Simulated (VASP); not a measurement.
# GaN in VASP: single point with r2SCAN+rVV10

Aim: the single point of GaN with r2SCAN+rVV10.

Everything below comes from runs of VASP 6.6.1. Logs are shortened: lines on timing, memory, paths and dates and some standing lists are left out, and cuts for length are marked.

## Step 1: The cell of the first run

The cell holds a slab with vacuum, 2 atoms: a = 3.174 Å, b = 3.174 Å, c = 21.340 Å, α = 90.00°, β = 90.00°, γ = 120.00°.

## Step 2: Single point, r2SCAN+rVV10

Input file POSCAR:

```
GaN
1.0
    3.1740549763      0.0000000000      0.0000000000
   -1.5870274881      2.7488122425      0.0000000000
    0.0000000000      0.0000000000     21.3400000000
Ga N
1 1
Direct
    0.3333333333      0.6666666667      0.6473977007
    0.0000000000      0.0000000000      0.6479018420
```

Input file INCAR.step1:

```
PREC = Accurate
ENCUT = 580
ISMEAR = 0
SIGMA = 0.04
LREAL = F
LASPH = T
NELM = 120
LDIPOL = T
IDIPOL = 3
DIPOL = 0.5 0.5 0.648
NBANDS = 16
GGA = PE
ALGO = Normal
EDIFF = 1E-5
LWAVE = T
LCHARG = F
GGA_COMPAT = F
NELMDL = -8
```

Input file INCAR.step2:

```
PREC = Accurate
ENCUT = 580
EDIFF = 1E-6
ISMEAR = 0
SIGMA = 0.04
LREAL = F
LASPH = T
NELM = 120
ALGO = Normal
ISIF = 2
LWAVE = F
LCHARG = F
LDIPOL = T
IDIPOL = 3
DIPOL = 0.5 0.5 0.648
METAGGA = R2SCAN
LMIXTAU = T
LUSE_VDW = T
IVDW_NL = 2
BPARAM = 11.95
CPARAM = 0.0093
NBANDS = 16
ISTART = 1
GGA_COMPAT = F
```

Input file KPOINTS:

```
regular mesh
0
Gamma
  12 12 1
```

Potentials or basis: VASP PAW PBE potentials, release 64 (Ga_d, N).

On the command line:

```sh
$ cat potpaw_PBE.64/Ga_d/POTCAR potpaw_PBE.64/N/POTCAR > POTCAR
$ cp INCAR.step1 INCAR
$ mpirun -np 1 vasp_std > vasp.out
$ cp INCAR.step2 INCAR
$ mpirun -np 1 vasp_std > vasp.out
```

OUTCAR:

```text
PREC = Accurate
   ENCUT = 580
   EDIFF = 1E-6
   ISMEAR = 0
   LREAL = F
   LASPH = T
   NELM = 120
   ISIF = 2
   METAGGA = R2SCAN
   IVDW_NL = 2
   BPARAM = 11.95
   ISTART = 1

 ion  position               nearest neighbor table
   1  0.333  0.667  0.647-   2 1.83   2 1.83   2 1.83
   2  0.000  0.000  0.648-   1 1.83   1 1.83   1 1.83

  LATTYP: Found a hexagonal cell.
 ALAT       =     3.1740549763
 C/A-ratio  =     6.7232609893

  Lattice vectors:

 A1 = (   3.1740549763,   0.0000000000,   0.0000000000)
 A2 = (  -1.5870274881,   2.7488122425,   0.0000000000)
 A3 = (   0.0000000000,   0.0000000000,  21.3400000000)

Analysis of symmetry for initial positions (statically):
=====================================================================
 Subroutine PRICEL returns:
 Original cell was already a primitive cell.

 Routine SETGRP: Setting up the symmetry group for a
 hexagonal supercell.

 Subroutine GETGRP returns: Found  6 space group operations
 (whereof  6 operations were pure point group operations)
 out of a pool of 24 trial point group operations.

The static configuration has the point symmetry C_3v.

Analysis of symmetry for dynamics (positions and initial velocities):
=====================================================================
 Subroutine PRICEL returns:
 Original cell was already a primitive cell.

 Routine SETGRP: Setting up the symmetry group for a
 hexagonal supercell.

 Subroutine GETGRP returns: Found  6 space group operations
 (whereof  6 operations were pure point group operations)
 out of a pool of 24 trial point group operations.

The dynamic configuration has the point symmetry C_3v.

 Subroutine INISYM returns: Found  6 space group operations
 (whereof  6 operations are pure point group operations),
 and found     1 'primitive' translations

----------------------------------------------------------------------------------------

                                     Primitive cell

  volume of cell :     186.1890

  direct lattice vectors                    reciprocal lattice vectors
     3.174054976  0.000000000  0.000000000     0.315054404  0.181896745  0.000000000
    -1.587027488  2.748812243  0.000000000     0.000000000  0.363793490  0.000000000
     0.000000000  0.000000000 21.340000000     0.000000000  0.000000000  0.046860356

  length of vectors
     3.174054976  3.174054976 21.340000000     0.363793490  0.363793490  0.046860356
[... 80 lines left out ...]
   NFREE  =      0    steps in history (QN), initial steepest desc. (CG)
   ISIF   =      2    stress and relaxation
   ISYM   =      2    0-nonsym 1-usesym 2-fastsym
   POTIM  = 0.5000    time-step for ionic-motion
   TEBEG  =    0.0;   TEEND  =   0.0 temperature during run
   PSTRESS=    0.0 pullay stress
   NELECT =      18.0000    total number of electrons
   NUPDOWN=      -1.0000    fix difference up-down
   EMIN   =  10.00;   EMAX   =-10.00  energy-range for DOS
   EFERMI =   0.00;   METHOD = LEGACY
   ISMEAR =     0;   SIGMA  =   0.04  broadening in eV -4-tet -1-fermi 0-gaus
   EFERMI_NEDOS =   21; number of points for ismear=-14 and -15
   IALGO  =     38    algorithm
   IMIX   =      4    mixing-type and parameters
     AMIX     =   0.40;   BMIX     =  1.00
     AMIX_MAG =   1.60;   BMIX_MAG =  1.00
  volume/ion in A,a.u.               =      93.09       628.23
  Fermi-wavevector in a.u.,A,eV,Ry     =   0.751359  1.419863  7.681045  0.564541
  Thomas-Fermi vector in A             =   1.848322
   LORBIT       =      0    0 simple, 1 ext, 2 COOP (PROOUT), +10 PAW based schemes
   METAGGA = R2SCAN    functional components
   LHFCALC =     F    Hartree Fock is set to
   AEXX    =    0.0000 exact exchange contribution
   IVDW_NL    =     2    kernel type
   BPARAM     =11.9500
   IVDW    =     0    specifies the selected vdW correction
   LEPSILON=     F    determine dielectric tensor
   LRPA    =     F    only Hartree local field effects (RPA)
 non-spin polarized calculation
 Gauss-broadening in eV      SIGMA  =   0.04
  energy-cutoff  :      580.00
  volume of cell :      186.19
 maximum number of plane-waves:      5951
 NGX is ok and might be reduce to    28
   NGX = 13   NGY = 13   NGZ = 83

 number of electron      17.9999994 magnetization

 dipolmoment           0.000000      0.000000      0.003346 electrons x Angstroem

 Free energy of the ion-electron system (eV)
  ---------------------------------------------------
  ext. energy  EPLUGINS =         0.00000000
  ---------------------------------------------------
  free energy    TOTEN  =       -20.29533360 eV

  energy without entropy =      -20.29533360  energy(sigma->0) =      -20.29533360

 E-fermi :  -4.0761     XC(G=0):  -2.0751

 val. band max:       -4.3058123202   @ k =   0.3333   0.3333   0.0000
 cond. band min:      -1.5506501067   @ k =   0.0000   0.0000   0.0000
 fundamental gap:      2.7551622136
 Fermi energy:        -4.0760664707

 k-point     1 :       0.0000    0.0000    0.0000
  band No.  band energies     occupation
      1     -20.3962      2.00000
      2     -17.9459      2.00000
      3     -17.9459      2.00000
      4     -17.6253      2.00000
      5     -17.6253      2.00000
      6     -17.0416      2.00000
[... 338 lines left out ...]
      3     -17.7502      2.00000
      4     -17.6849      2.00000
      5     -17.5871      2.00000
      6     -15.5710      2.00000
[... 8 lines left out ...]
     15       7.6406      0.00000
     16       7.8658      0.00000

------------------------ aborting loop because EDIFF is reached ----------------------------------------

 vacuum level on the upper side and lower side of the slab       (xc-potential included)         0.086         0.016

  FORCE on cell =-STRESS in cart. coord.  units (eV):
  Direction    XX          YY          ZZ          XY          YZ          ZX
  --------------------------------------------------------------------------------------
  -------------------------------------------------------------------------------------
  Total        0.4392504      0.4392504     -0.0099551      0.0000000      0.0000000      0.0000000
  in kB        3.7797997      3.7797997     -0.0856648      0.0000000      0.0000000      0.0000000
  external PRESSURE =       2.4913115 kB  Pullay stress =       0.0000000 kB

 VOLUME and BASIS-vectors are now :
 -----------------------------------------------------------------------------
  energy-cutoff  :      580.00
  volume of cell :      186.19
      direct lattice vectors                 reciprocal lattice vectors
     3.174054976  0.000000000  0.000000000     0.315054404  0.181896745  0.000000000
    -1.587027488  2.748812243  0.000000000     0.000000000  0.363793490  0.000000000
     0.000000000  0.000000000 21.340000000     0.000000000  0.000000000  0.046860356

 POSITION                                       TOTAL-FORCE (eV/Angst)
 -----------------------------------------------------------------------------------
     -0.00000      1.83254     13.81547        -0.000000      0.000000      0.041094
      0.00000      0.00000     13.82623         0.000000     -0.000000     -0.041094
 -----------------------------------------------------------------------------------
    total drift:                                0.000002     -0.000001     -0.000697

  FREE ENERGIE OF THE ION-ELECTRON SYSTEM (eV)
  ---------------------------------------------------
  free  energy   TOTEN  =       -20.2953336042 eV

  energy  without entropy=      -20.2953336042  energy(sigma->0) =      -20.29533360

 vacuum level on the upper side and lower side of the slab         1.325         1.254
```

It took 16 min on 1 thread of Intel Xeon Platinum 8259CL at 2.50GHz (Skylake/Cascade Lake), shared host; peak memory 0.85 GiB.

Results:

| Item | Value |
| --- | --- |
| Free energy | -20.2953 eV |
| Largest force | 0.041 eV/Å |
| Band gap on the k mesh | 2.76 eV (least direct gap 2.90 eV) |

Forces in eV/Å, atoms in the order of the input:
```
Ga   0.000  0.000  0.041
N    0.000  0.000 -0.041
```

Levels at points of the mesh, in eV from the valence-band top:
| k point | band 5 | band 6 | band 7 | band 8 | band 9 | band 10 | band 11 | band 12 | band 13 | band 14 |
| --- | --- | --- | --- | --- | --- | --- | --- | --- | --- | --- |
| (0.00, 0.00, 0.00) | -13.32 | -12.74 | -2.75 | -0.15 | -0.15 | 2.76 | 5.30 | 5.59 | 6.10 | 6.39 |
| (0.50, 0.00, 0.00) | -13.28 | -11.65 | -6.19 | -2.09 | -0.36 | 5.30 | 6.02 | 8.96 | 9.94 | 10.22 |

Caveat: the PAW data sets were made with another functional, which shifts forces and pressure a little.
